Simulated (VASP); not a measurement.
# InSb3 (P1) in VASP: single point with PBE+D3(BJ)

Aim: the single point of InSb3 with PBE+D3(BJ).

All numbers are computed with VASP 6.6.1; they aren't measurements. Logs are shortened: lines on timing, memory, paths and dates and some standing lists are left out, and cuts for length are marked.

### 1 The cell of the first run

The typed cell holds 4 atoms: a = 4.733 Å, b = 4.733 Å, c = 4.733 Å, α = 90.00°, β = 90.00°, γ = 90.00°.

### 2 Single point, PBE+D3(BJ) (atoms moved at random)

INCAR reads:

```
ALGO = Normal ; EDIFF = 1E-6
ENCUT = 500 ; GGA = PE
GGA_COMPAT = False ; ISIF = 2
ISMEAR = 0 ; IVDW = 12
LASPH = True ; LCHARG = False
LREAL = False ; LWAVE = False
NBANDS = 22 ; NELM = 120
PREC = Accurate ; SIGMA = 0.15
```

KPOINTS reads:

```
k-points
0
Gamma
  8 8 8
```

POSCAR reads:

```
InSb3
1.0
    4.7333130259      0.0000000000      0.0000000000
    0.0000000000      4.7333130259      0.0000000000
    0.0000000000      0.0000000000      4.7333130259
In Sb
1 3
Direct
    0.0106610934     -0.0133821738      0.0072188239
    0.4967518187     -0.0070425177      0.5167854383
    0.0071831489      0.5094041617      0.4941768553
    0.4854039390      0.5110205298     -0.0181811175
```

Potentials or basis: VASP PAW PBE potentials, release 64 (In_d, Sb).

Launch:

```bash
> cat potpaw_PBE.64/In_d/POTCAR potpaw_PBE.64/Sb/POTCAR > POTCAR
> mpirun -np 1 vasp_std > vasp.out
```

OUTCAR:

```text
EDIFF = 1E-6
   ENCUT = 500
   GGA = PE
   ISIF = 2
   ISMEAR = 0
   IVDW = 12
   LASPH = True
   LREAL = False
   NELM = 120
   PREC = Accurate
 IVDW          = 12

 ion  position               nearest neighbor table
   1  0.011  0.987  0.007-   4 3.18   3 3.23   2 3.27   3 3.32   2 3.33   4 3.35   4 3.36   2 3.36
                             3 3.38   2 3.43   3 3.47   4 3.52
   2  0.497  0.993  0.517-   4 3.17   3 3.26   1 3.27   4 3.30   3 3.33   1 3.33   1 3.36   3 3.37
                             4 3.41   1 3.43   3 3.44   4 3.53
   3  0.007  0.509  0.494-   1 3.23   4 3.23   2 3.26   1 3.32   4 3.32   2 3.33   2 3.37   4 3.38
                             1 3.38   2 3.44   4 3.46   1 3.47
   4  0.485  0.511  0.982-   2 3.17   1 3.18   3 3.23   2 3.30   3 3.32   1 3.35   1 3.36   3 3.38
                             2 3.41   3 3.46   1 3.52   2 3.53

  LATTYP: Found a simple cubic cell.
 ALAT       =     4.7333130259

  Lattice vectors:

 A1 = (   4.7333130259,   0.0000000000,   0.0000000000)
 A2 = (   0.0000000000,   4.7333130259,   0.0000000000)
 A3 = (   0.0000000000,   0.0000000000,   4.7333130259)

Analysis of symmetry for initial positions (statically):
=====================================================================
 Subroutine PRICEL returns:
 Original cell was already a primitive cell.

 Routine SETGRP: Setting up the symmetry group for a
 simple cubic supercell.

 Subroutine GETGRP returns: Found  1 space group operations
 (whereof  1 operations were pure point group operations)
 out of a pool of 48 trial point group operations.

The static configuration has the point symmetry C_1 .

Analysis of symmetry for dynamics (positions and initial velocities):
=====================================================================
 Subroutine PRICEL returns:
 Original cell was already a primitive cell.

 Routine SETGRP: Setting up the symmetry group for a
 simple cubic supercell.

 Subroutine GETGRP returns: Found  1 space group operations
 (whereof  1 operations were pure point group operations)
 out of a pool of 48 trial point group operations.

The dynamic configuration has the point symmetry C_1 .

 Subroutine INISYM returns: Found  1 space group operations
 (whereof  1 operations are pure point group operations),
 and found     1 'primitive' translations

----------------------------------------------------------------------------------------

                                     Primitive cell

  volume of cell :     106.0463

  direct lattice vectors                    reciprocal lattice vectors
     4.733313026  0.000000000  0.000000000     0.211268512  0.000000000  0.000000000
     0.000000000  4.733313026  0.000000000     0.000000000  0.211268512  0.000000000
     0.000000000  0.000000000  4.733313026     0.000000000  0.000000000  0.211268512

  length of vectors
     4.733313026  4.733313026  4.733313026     0.211268512  0.211268512  0.211268512

  position of ions in fractional coordinates (direct lattice)
     0.010661093  0.986617826  0.007218824
     0.496751819  0.992957482  0.516785438
     0.007183149  0.509404162  0.494176855
     0.485403939  0.511020530  0.981818883

  ion indices of the primitive-cell ions
   primitive index   ion index
                 1           1
                 2           2
                 3           3
                 4           4

----------------------------------------------------------------------------------------

 KPOINTS: k-points

Automatic generation of k-mesh.
 Grid dimensions read from file:
 generate k-points for:    8    8    8

 Generating k-lattice:

  Cartesian coordinates                     Fractional coordinates (reciprocal lattice)
     0.026408564  0.000000000  0.000000000     0.125000000  0.000000000  0.000000000
     0.000000000  0.026408564  0.000000000     0.000000000  0.125000000  0.000000000
     0.000000000  0.000000000  0.026408564     0.000000000  0.000000000  0.125000000

  Length of vectors
     0.026408564  0.026408564  0.026408564

  Shift w.r.t. Gamma in fractional coordinates (k-lattice)
     0.000000000  0.000000000  0.000000000

 Subroutine IBZKPT returns following result:
 ===========================================

 Found    260 irreducible k-points:

 Following reciprocal coordinates:
            Coordinates               Weight
  0.000000  0.000000  0.000000      1.000000
  0.125000  0.000000  0.000000      2.000000
  0.000000  0.125000  0.000000      2.000000
  0.000000  0.000000  0.125000      2.000000
  0.250000  0.000000  0.000000      2.000000
  0.000000  0.250000  0.000000      2.000000
[... 16 lines left out ...]
 -0.125000  0.250000  0.000000      2.000000
 -0.250000  0.000000  0.125000      2.000000
 [... further k-points ...]
   k-points           NKPTS =    260   k-points in BZ     NKDIM =    260   number of bands    NBANDS=     22
   number of dos      NEDOS =    301   number of ions     NIONS =      4
   total plane-waves  NPLWV =  46656
   dimension x,y,z NGX =    36 NGY =   36 NGZ =   36
   dimension x,y,z NGXF=    72 NGYF=   72 NGZF=   72
   ions per type =               1   3
   NGX,Y,Z   is equivalent  to a cutoff of  12.64, 12.64, 12.64 a.u.
   NGXF,Y,Z  is equivalent  to a cutoff of  25.29, 25.29, 25.29 a.u.
 SYSTEM =  unknown system
   PREC   = accura    normal or accurate (medium, high low for compatibility)
   ISTART =      0    job   : 0-new  1-cont  2-samecut
   ICHARG =      2    charge: 1-file 2-atom 10-const
   ISPIN  =      1    spin polarized calculation?
   LNONCOLLINEAR =      F non collinear calculations
   LSORBIT =      F    spin-orbit coupling
   LASPH  =      T    aspherical Exc in radial PAW
   ENCUT  =  500.0 eV  36.75 Ry    6.06 a.u.   8.63  8.63  8.63*2*pi/ulx,y,z
   NELM   =    120;   NELMIN=  2; NELMDL= -5     # of ELM steps
   EDIFF  = 0.1E-05   stopping-criterion for ELM
   LREAL  =      F    real-space projection
   EDIFFG = 0.1E-04   stopping-criterion for IOM
   NSW    =      0    number of steps for IOM
   IBRION =     -1    ionic relax: 0-MD 1-quasi-New 2-CG
   NFREE  =      0    steps in history (QN), initial steepest desc. (CG)
   ISIF   =      2    stress and relaxation
   ISYM   =      2    0-nonsym 1-usesym 2-fastsym
   POTIM  = 0.5000    time-step for ionic-motion
   TEBEG  =    0.0;   TEEND  =   0.0 temperature during run
   PSTRESS=    0.0 pullay stress
   NELECT =      28.0000    total number of electrons
   NUPDOWN=      -1.0000    fix difference up-down
   EMIN   =  10.00;   EMAX   =-10.00  energy-range for DOS
   EFERMI =   0.00;   METHOD = LEGACY
   ISMEAR =     0;   SIGMA  =   0.15  broadening in eV -4-tet -1-fermi 0-gaus
   EFERMI_NEDOS =   21; number of points for ismear=-14 and -15
   IALGO  =     38    algorithm
   IMIX   =      4    mixing-type and parameters
     AMIX     =   0.40;   BMIX     =  1.00
     AMIX_MAG =   1.60;   BMIX_MAG =  1.00
  volume/ion in A,a.u.               =      26.51       178.91
  Fermi-wavevector in a.u.,A,eV,Ry     =   1.050257  1.984698 15.007769  1.103040
  Thomas-Fermi vector in A             =   2.185253
   LORBIT       =      0    0 simple, 1 ext, 2 COOP (PROOUT), +10 PAW based schemes
   GGA     = PE    functional components
   LHFCALC =     F    Hartree Fock is set to
   AEXX    =    0.0000 exact exchange contribution
   IVDW    =    12    specifies the selected vdW correction
   LEPSILON=     F    determine dielectric tensor
   LRPA    =     F    only Hartree local field effects (RPA)
 non-spin polarized calculation
 Gauss-broadening in eV      SIGMA  =   0.15
  energy-cutoff  :      500.00
  volume of cell :      106.05
 maximum number of plane-waves:      2730
   NGX = 17   NGY = 17   NGZ = 17

 number of electron      27.9999998 magnetization

 Free energy of the ion-electron system (eV)
  ---------------------------------------------------
  ext. energy  EPLUGINS =         0.00000000
  ---------------------------------------------------
  free energy    TOTEN  =       -14.17004399 eV

  energy without entropy =      -14.14852409  energy(sigma->0) =      -14.15928404

 E-fermi :   8.4188     XC(G=0): -10.2590

 val. band max:        8.4120101924   @ k =   0.2500   0.0000   0.1250
 cond. band min:       8.4231746423   @ k =  -0.2500   0.0000   0.1250
 fundamental gap:      0.0111644499
 Fermi energy:         8.4188371949

 k-point     1 :       0.0000    0.0000    0.0000
  band No.  band energies     occupation
      1      -6.1741      2.00000
      2      -6.1721      2.00000
      3      -6.1546      2.00000
      4      -6.1527      2.00000
      5      -6.1526      2.00000
      6      -4.1387      2.00000
[... 14 lines left out ...]
     21      13.4569      0.00000
     22      13.5458      0.00000

 k-point     2 :       0.1250    0.0000    0.0000
  band No.  band energies     occupation
      1      -6.1724      2.00000
      2      -6.1702      2.00000
      3      -6.1565      2.00000
      4      -6.1547      2.00000
      5      -6.1527      2.00000
      6      -4.0400      2.00000
[... 14 lines left out ...]
     21      13.7441      0.00000
     22      14.0788      0.00000

 k-point     3 :       0.0000    0.1250    0.0000
  band No.  band energies     occupation
      1      -6.1731      2.00000
      2      -6.1694      2.00000
      3      -6.1563      2.00000
      4      -6.1546      2.00000
      5      -6.1528      2.00000
      6      -4.0399      2.00000
[... 14 lines left out ...]
     21      13.7453      0.00000
     22      14.0125      0.00000

 k-point     4 :       0.0000    0.0000    0.1250
  band No.  band energies     occupation
      1      -6.1721      2.00000
      2      -6.1704      2.00000
      3      -6.1559      2.00000
      4      -6.1547      2.00000
      5      -6.1533      2.00000
      6      -4.0394      2.00000
[... 14 lines left out ...]
     21      13.6800      0.00000
     22      14.0621      0.00000

 k-point     5 :       0.2500    0.0000    0.0000
  band No.  band energies     occupation
      1      -6.1700      2.00000
      2      -6.1647      2.00000
      3      -6.1608      2.00000
      4      -6.1595      2.00000
      5      -6.1525      2.00000
      6      -3.7491      2.00000
[... 14 lines left out ...]
     21      13.9293      0.00000
     22      13.9967      0.00000

 k-point     6 :       0.0000    0.2500    0.0000
  band No.  band energies     occupation
      1      -6.1710      2.00000
      2      -6.1637      2.00000
      3      -6.1606      2.00000
      4      -6.1592      2.00000
      5      -6.1528      2.00000
      6      -3.7486      2.00000
[... 14 lines left out ...]
     21      13.8762      0.00000
     22      14.1532      0.00000

 k-point     7 :       0.0000    0.0000    0.2500
  band No.  band energies     occupation
      1      -6.1694      2.00000
      2      -6.1650      2.00000
      3      -6.1604      2.00000
      4      -6.1597      2.00000
      5      -6.1532      2.00000
      6      -3.7464      2.00000
[... 324 lines left out ...]
      6      -3.6494      2.00000
[... 14 lines left out ...]
     21      14.1417      0.00000
     22      14.5188      0.00000

 k-point    21 :       0.0000    0.2500    0.1250
  band No.  band energies     occupation
      1      -6.1697      2.00000
      2      -6.1638      2.00000
      3      -6.1622      2.00000
      4      -6.1588      2.00000
      5      -6.1546      2.00000
      6      -3.6488      2.00000
[... 14 lines left out ...]
     21      14.2081      0.00000
     22      14.4261      0.00000

 k-point    22 :       0.1250    0.0000    0.2500
  band No.  band energies     occupation
      1      -6.1678      2.00000
      2      -6.1649      2.00000
      3      -6.1623      2.00000
      4      -6.1595      2.00000
      5      -6.1547      2.00000
      6      -3.6474      2.00000
[... 14 lines left out ...]
     21      14.0889      0.00000
     22      14.5363      0.00000

 k-point    23 :      -0.1250    0.2500    0.0000
  band No.  band energies     occupation
      1      -6.1696      2.00000
      2      -6.1643      2.00000
      3      -6.1611      2.00000
      4      -6.1592      2.00000
      5      -6.1548      2.00000
      6      -3.6495      2.00000
[... 14 lines left out ...]
     21      14.1553      0.00000
     22      14.4166      0.00000

 k-point    24 :      -0.2500    0.0000    0.1250
  band No.  band energies     occupation
      1      -6.1684      2.00000
      2      -6.1645      2.00000
      3      -6.1623      2.00000
      4      -6.1596      2.00000
      5      -6.1543      2.00000
      6      -3.6491      2.00000
[... 14 lines left out ...]
     21      14.0465      0.00000
     22      14.4769      0.00000

 [... further k-points ...]

------------------------ aborting loop because EDIFF is reached ----------------------------------------

 Edisp (eV)   -1.91122

 E8    (eV) :    -0.8970

  FORCE on cell =-STRESS in cart. coord.  units (eV):
  Direction    XX          YY          ZZ          XY          YZ          ZX
  --------------------------------------------------------------------------------------
  -------------------------------------------------------------------------------------
  Total       0.20441     0.34069     0.25593    -0.08240    -0.12261    -0.04408
  in kB       3.08828     5.14719     3.86666    -1.24487    -1.85249    -0.66595
  external pressure =        4.03 kB  Pullay stress =        0.00 kB

 VOLUME and BASIS-vectors are now :
 -----------------------------------------------------------------------------
  energy-cutoff  :      500.00
  volume of cell :      106.05
      direct lattice vectors                 reciprocal lattice vectors
     4.733313026  0.000000000  0.000000000     0.211268512  0.000000000  0.000000000
     0.000000000  4.733313026  0.000000000     0.000000000  0.211268512  0.000000000
     0.000000000  0.000000000  4.733313026     0.000000000  0.000000000  0.211268512

 POSITION                                       TOTAL-FORCE (eV/Angst)
 -----------------------------------------------------------------------------------
      0.05046      4.66997      0.03417        -0.245242      0.282583      0.081360
      2.35128      4.69998      2.44611         0.179919      0.160775     -0.096031
      0.03400      2.41117      2.33909        -0.138481     -0.209701     -0.058669
      2.29757      2.41882      4.64726         0.203804     -0.233657      0.073340
 -----------------------------------------------------------------------------------
    total drift:                                0.000497     -0.000241      0.000146

  FREE ENERGIE OF THE ION-ELECTRON SYSTEM (eV)
  ---------------------------------------------------
  free  energy   TOTEN  =       -16.0812626242 eV

  energy  without entropy=      -16.0597427255  energy(sigma->0) =      -16.07050267
```

Wall time 4.5 min (1 thread of Oxide Virtual Turin-like, shared host); peak memory 0.59 GiB.

Results:

| Property | Result |
| --- | --- |
| Free energy | -16.0813 eV |
| Pressure | 0.4 GPa |
| Largest force | 0.383 eV/Å |
| Band gap on the k mesh | zero (bands 14 and 15 overlap by 4.69 eV) |
| Dispersion energy per atom | -0.478 eV |

Forces in eV/Å, atoms in the order of the input:
```
In  -0.245  0.283  0.081
Sb   0.180  0.161 -0.096
Sb  -0.138 -0.210 -0.059
Sb   0.204 -0.234  0.073
```

Caveat: the cell differs from its parent crystal (atoms moved at random); spin-orbit coupling is left out, which moves the levels of the heavy elements.
